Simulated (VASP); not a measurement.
# Al4Co3Ni in VASP: notebook, part 2 of 2

VASP 6.6.1. Earlier steps stand in the parts before.

## (3) Single point, PBE, collinear spin, ferromagnetic start

INCAR

```
SYSTEM = Al4Co3Ni
ALGO     = Normal         ! electronic algorithm
EDIFF    = 1E-6           ! SCF threshold, eV
ENCUT    = 520            ! plane-wave cutoff, eV
GGA      = PE             ! functional
ISIF     = 2              ! what is computed and relaxed
ISMEAR   = 0              ! smearing method
ISPIN    = 2              ! spin polarisation
LASPH    = .TRUE.         ! aspherical terms in the spheres
LCHARG   = .FALSE.        ! write CHGCAR
LMAXMIX  = 4              ! l up to which the mixer works
LORBIT   = 11             ! projections on sites
LREAL    = .FALSE.        ! projectors in reciprocal space
LWAVE    = .FALSE.        ! write WAVECAR
MAGMOM   = 0 0 0 0 0.12 0.35 0.35 0.35 ! initial moments
NBANDS   = 38             ! bands
NELM     = 150            ! most SCF steps
PREC     = Accurate       ! precision mode
SIGMA    = 0.2            ! smearing width, eV
```

KPOINTS

```
k-points
0
G
  6 6 6
  0 0 0
```

POSCAR

```
Al4Co3Ni
1.0
   -2.8654417000      2.8654417000      2.8654417000
    2.8654417000     -2.8654417000      2.8654417000
    2.8654417000      2.8654417000     -2.8654417000
Al Ni Co
4 1 3
Direct
    1.0000000000      0.5000000000      0.0000000000
    0.5000000000      0.0000000000      0.0000000000
    0.5000000000      0.5000000000      0.5000000000
    1.0000000000      0.0000000000      0.5000000000
    0.0000000000      0.0000000000      0.0000000000
    0.5000000000      0.0000000000      0.5000000000
    1.0000000000      0.5000000000      0.5000000000
    0.5000000000      0.5000000000      0.0000000000
```

Potentials or basis: VASP PAW PBE potentials, release 64 (Al, Ni, Co).

Started as:

```
$ cat potpaw_PBE.64/Al/POTCAR potpaw_PBE.64/Ni/POTCAR potpaw_PBE.64/Co/POTCAR > POTCAR
$ mpirun -np 1 vasp_std > vasp.out
```

OUTCAR:

```text
SYSTEM = Al4Co3Ni
   EDIFF = 1E-6
   ENCUT = 520
   GGA = PE
   ISIF = 2
   ISMEAR = 0
   ISPIN = 2
   LASPH = .TRUE.
   LORBIT = 11
   LREAL = .FALSE.
   NELM = 150
   PREC = Accurate

 ion  position               nearest neighbor table
   1  0.000  0.500  0.000-   5 2.48   6 2.48   7 2.48   8 2.48   7 2.48   5 2.48   8 2.48   6 2.48
                             4 2.87   4 2.87   2 2.87   3 2.87   2 2.87   3 2.87
   2  0.500  0.000  0.000-   5 2.48   6 2.48   7 2.48   8 2.48   6 2.48   8 2.48   5 2.48   7 2.48
                             4 2.87   3 2.87   1 2.87   4 2.87   1 2.87   3 2.87
   3  0.500  0.500  0.500-   5 2.48   6 2.48   7 2.48   8 2.48   8 2.48   6 2.48   7 2.48   5 2.48
                             4 2.87   2 2.87   1 2.87   1 2.87   4 2.87   2 2.87
   4  0.000  0.000  0.500-   5 2.48   6 2.48   7 2.48   8 2.48   5 2.48   7 2.48   6 2.48   8 2.48
                             3 2.87   1 2.87   1 2.87   2 2.87   3 2.87   2 2.87
   5  0.000  0.000  0.000-   1 2.48   2 2.48   3 2.48   4 2.48   4 2.48   1 2.48   2 2.48   3 2.48
[... 1498 lines left out ...]
      0.00000      0.00000      2.86544         0.000000     -0.000000     -0.000000
 -----------------------------------------------------------------------------------
    total drift:                               -0.000000     -0.000000      0.000000

  FREE ENERGIE OF THE ION-ELECTRON SYSTEM (eV)
  ---------------------------------------------------
  free  energy   TOTEN  =       -46.4329309323 eV

  energy  without entropy=      -46.3283055925  energy(sigma->0) =      -46.38061826

 total charge

# of ion       s       p       d       tot
------------------------------------------
    1        0.391   0.422   0.000   0.812
    2        0.391   0.422   0.000   0.812
    3        0.391   0.422   0.000   0.812
    4        0.391   0.422   0.000   0.812
    5        0.480   0.535   8.461   9.476
    6        0.432   0.491   7.500   8.423
    7        0.432   0.491   7.500   8.423
    8        0.432   0.491   7.500   8.423
--------------------------------------------------
tot          3.339   3.695  30.960  37.995

 magnetization (x)

# of ion       s       p       d       tot
------------------------------------------
    1       -0.001  -0.001   0.000  -0.002
    2       -0.001  -0.001   0.000  -0.002
    3       -0.001  -0.001   0.000  -0.002
    4       -0.001  -0.001   0.000  -0.002
    5        0.001  -0.003   0.073   0.071
    6        0.004  -0.003   0.246   0.247
    7        0.004  -0.003   0.246   0.247
    8        0.004  -0.003   0.246   0.247
--------------------------------------------------
tot          0.008  -0.015   0.810   0.803
```

stdout:

```text
POSCAR found type information on POSCAR AlNiCo
 POSCAR found :  3 types and       8 ions
 scaLAPACK will be used
 LDA part: xc-table for (Slater+PW92), standard interpolation
 POSCAR, INCAR and KPOINTS ok, starting setup
 FFT: planning ... GRIDC
 FFT: planning ... GRID_SOFT
 FFT: planning ... GRID
 WAVECAR not read
 entering main loop
```

Wall time 8.3 min (1 thread of AMD EPYC, shared host); peak memory 0.3 GiB.

What came out:

- Free energy: -46.4329 eV
- Pressure: -0.1 GPa
- Net moment: 0.74 μB per cell
- Site moments: Al -0.00; Ni +0.07; Co +0.25 μB
- Valence electrons inside the program's atomic spheres: Al 0.81; Ni 9.48; Co 8.42

## (4) Single point, PBE, collinear spin, ferromagnetic start (10.35 Å³/atom)

This run uses another cell than the first one, of 10.35 Å³/atom.

INCAR

```
SYSTEM = Al4Co3Ni
ALGO = Fast ; EDIFF = 1E-6
ENCUT = 520 ; GGA = PE
ISIF = 2 ; ISMEAR = 0
ISPIN = 2 ; LASPH = .TRUE.
LCHARG = .FALSE. ; LMAXMIX = 4
LORBIT = 11 ; LREAL = .FALSE.
LWAVE = .FALSE. ; MAGMOM = 0 0 0 0 0.12 0.35 0.35 0.35
NBANDS = 38 ; NELM = 150
PREC = Accurate ; SIGMA = 0.1
```

KPOINTS

```
k-points
0
G
  10 10 10
  0 0 0
```

POSCAR

```
Al4Co3Ni
1.0
   -2.7459068521      2.7459068521      2.7459068521
    2.7459068521     -2.7459068521      2.7459068521
    2.7459068521      2.7459068521     -2.7459068521
Al Ni Co
4 1 3
Direct
    0.0000000000      0.5000000000      0.0000000000
    0.5000000000      0.0000000000      0.0000000000
    0.5000000000      0.5000000000      0.5000000000
    0.0000000000      0.0000000000      0.5000000000
    0.0000000000      0.0000000000      0.0000000000
    0.5000000000      0.0000000000      0.5000000000
    0.0000000000      0.5000000000      0.5000000000
    0.5000000000      0.5000000000      0.0000000000
```

Started as:

```
$ cat potpaw_PBE.64/Al/POTCAR potpaw_PBE.64/Ni/POTCAR potpaw_PBE.64/Co/POTCAR > POTCAR
$ mpirun -np 1 vasp_std > vasp.out
```

Run time: 16 min. Hardware: 1 thread of AMD EPYC, shared host; peak memory 0.36 GiB.

Results (log left out):

```yaml
Free_energy: -45.5162 eV
Pressure: 28.6 GPa
Net_moment: 0.52 μB per cell
Site_moments: Al -0.00; Ni +0.05; Co +0.17 μB
Valence_electrons_inside_the_program's_atomic_spheres: Al 0.89; Ni 9.73; Co 8.69
```

Levels at points of the mesh, in eV from the Fermi level:
Spin up:
```tsv
k point	band 23	band 24	band 25	band 26	band 27	band 28
(0.00, 0.00, 0.00)	-1.17	-1.17	-0.73	-0.73	-0.45	2.38
(0.50, 0.00, 0.00)	-0.95	-0.88	-0.21	0.18	1.55	1.76
(0.50, 0.50, 0.50)	-0.69	-0.10	-0.10	0.13	2.25	2.25
```
Spin down:
| k point | band 20 | band 21 | band 22 | band 23 | band 24 | band 25 | band 26 | band 27 | band 28 | band 29 |
| --- | --- | --- | --- | --- | --- | --- | --- | --- | --- | --- |
| (0.00, 0.00, 0.00) | -1.70 | -1.70 | -1.08 | -1.08 | -1.08 | -0.54 | -0.54 | -0.08 | 2.50 | 2.66 |
| (0.50, 0.00, 0.00) | -1.74 | -1.44 | -1.32 | -0.88 | -0.81 | -0.05 | 0.46 | 1.66 | 1.88 | 3.59 |
| (0.50, 0.50, 0.50) | -0.97 | -0.97 | -0.51 | -0.51 | 0.22 | 0.22 | 0.34 | 2.25 | 2.25 | 2.25 |

Caveat: the cell stands under pressure.

## (5) Single point, PBE, collinear spin, ferromagnetic start

INCAR

```
PREC = Accurate
ENCUT = 520
EDIFF = 1E-6
ISMEAR = 0
SIGMA = 0.2
LREAL = False
LASPH = True
NELM = 150
ALGO = Fast
ISIF = 2
LWAVE = False
LCHARG = False
ISPIN = 2
MAGMOM = 0 0 0 0 0.12 0.35 0.35 0.35
LORBIT = 11
LMAXMIX = 4
GGA = PE
NBANDS = 38
KPAR = 4
```

KPOINTS

```
Automatic mesh
0
Gamma
  6 6 6
```

POSCAR

```
Al4Co3Ni
1.0
   -2.8572677153      2.8676729326      2.8738138586
    2.8548852953     -2.8678272298      2.8712546338
    2.8572119657      2.8676406127     -2.8739739826
Al Ni Co
4 1 3
Direct
    0.9999841625      0.4999743098      0.0000028590
    0.4999903025     -0.0000370684     -0.0000152179
    0.5000072597      0.4999957670      0.4999762477
    0.9999846603      0.0000067021      0.5000026359
    0.0000314787      0.0000162439      0.0000284097
    0.4999946300      0.0000072528      0.4999941957
    1.0000100175      0.5000322382      0.5000182563
    0.4999974889      0.5000045545     -0.0000073865
```

Started as:

```
$ cat potpaw_PBE.64/Al/POTCAR potpaw_PBE.64/Ni/POTCAR potpaw_PBE.64/Co/POTCAR > POTCAR
$ mpirun -np 4 vasp_std > vasp.out
```

Wall time 4.7 min (4 MPI ranks of Oxide Virtual Turin-like, shared host); peak memory 0.7 GiB.

It converged, with:

```
Free energy                                           : -46.4326 eV
Pressure                                              : -0.1 GPa
Net moment                                            : 0.74 μB per cell
Site moments                                          : Al -0.00; Ni +0.07; Co +0.24, +0.28, +0.22 μB
Valence electrons inside the program's atomic spheres : Al 0.81; Ni 9.48; Co 8.42
```

Stress tensor (GPa, compression positive):
```
 0.11  0.01  0.12
 0.01 -0.15  0.01
 0.12  0.01 -0.24
```

Levels at points of the mesh, in eV from the Fermi level:
Spin up:
| k point | band 23 | band 24 | band 25 | band 26 | band 27 | band 28 |
| --- | --- | --- | --- | --- | --- | --- |
| (0.00, 0.00, 0.00) | -0.97 | -0.96 | -0.66 | -0.65 | -0.44 | 2.02 |
| (0.50, 0.00, 0.00) | -0.79 | -0.70 | -0.22 | 0.13 | 1.34 | 1.52 |
| (0.00, 0.50, 0.00) | -0.78 | -0.71 | -0.22 | 0.08 | 1.37 | 1.54 |
| (0.50, 0.50, 0.00) | -0.78 | -0.71 | -0.23 | 0.06 | 1.39 | 1.55 |
| (0.00, 0.00, 0.50) | -0.78 | -0.71 | -0.23 | 0.06 | 1.39 | 1.55 |
| (0.50, 0.00, 0.50) | -0.78 | -0.71 | -0.22 | 0.08 | 1.38 | 1.54 |
| (0.00, 0.50, 0.50) | -0.79 | -0.70 | -0.22 | 0.13 | 1.34 | 1.52 |
| (0.50, 0.50, 0.50) | -0.63 | -0.19 | -0.14 | 0.04 | 2.31 | 2.31 |
Spin down:
| k point | band 21 | band 22 | band 23 | band 24 | band 25 | band 26 | band 27 | band 28 |
| --- | --- | --- | --- | --- | --- | --- | --- | --- |
| (0.00, 0.00, 0.00) | -1.33 | -0.84 | -0.83 | -0.83 | -0.38 | -0.35 | 0.06 | 2.20 |
| (0.50, 0.00, 0.00) | -1.13 | -1.02 | -0.67 | -0.61 | 0.04 | 0.48 | 1.50 | 1.70 |
| (0.00, 0.50, 0.00) | -1.15 | -1.03 | -0.68 | -0.60 | 0.00 | 0.48 | 1.51 | 1.73 |
| (0.50, 0.50, 0.00) | -1.15 | -1.03 | -0.69 | -0.60 | -0.01 | 0.47 | 1.52 | 1.74 |
| (0.00, 0.00, 0.50) | -1.15 | -1.03 | -0.69 | -0.60 | -0.01 | 0.47 | 1.52 | 1.74 |
| (0.50, 0.00, 0.50) | -1.15 | -1.03 | -0.68 | -0.61 | 0.00 | 0.48 | 1.52 | 1.73 |
| (0.00, 0.50, 0.50) | -1.13 | -1.02 | -0.67 | -0.61 | 0.04 | 0.48 | 1.50 | 1.70 |
| (0.50, 0.50, 0.50) | -0.75 | -0.37 | -0.35 | 0.28 | 0.28 | 0.37 | 2.30 | 2.31 |

## (6) Overview

```csv
cell,k mesh,smearing,gap on the mesh (eV),pressure (GPa),moment (μB)
"a = 4.963 Å, angles 109.5°, 8 atoms",4 × 4 × 4,gaussian 0.1 eV,none,0.1,1.06
"a = 4.963 Å, angles 109.5°, 8 atoms",6 × 6 × 6,gaussian 0.2 eV,none,-0.1,0.74
"a = 4.756 Å, angles 109.5°, 8 atoms",10 × 10 × 10,gaussian 0.1 eV,none,28.6,0.52
"a = 4.965, b = 4.962 Å, angles 109.7, 109.4, 109.3°, 8 atoms",6 × 6 × 6,gaussian 0.2 eV,none,-0.1,0.74
```

Alike in all rows: task single point; level PBE; potentials or basis VASP PAW PBE potentials, release 64 (Al, Ni, Co); spin collinear, ferromagnetic start; cutoff (eV) 520.

Caveats: some runs use coarse meshes; the cell stands under pressure (at least some runs).

Total energies depend on the potentials used, so only differences within one code and one set of settings carry meaning.
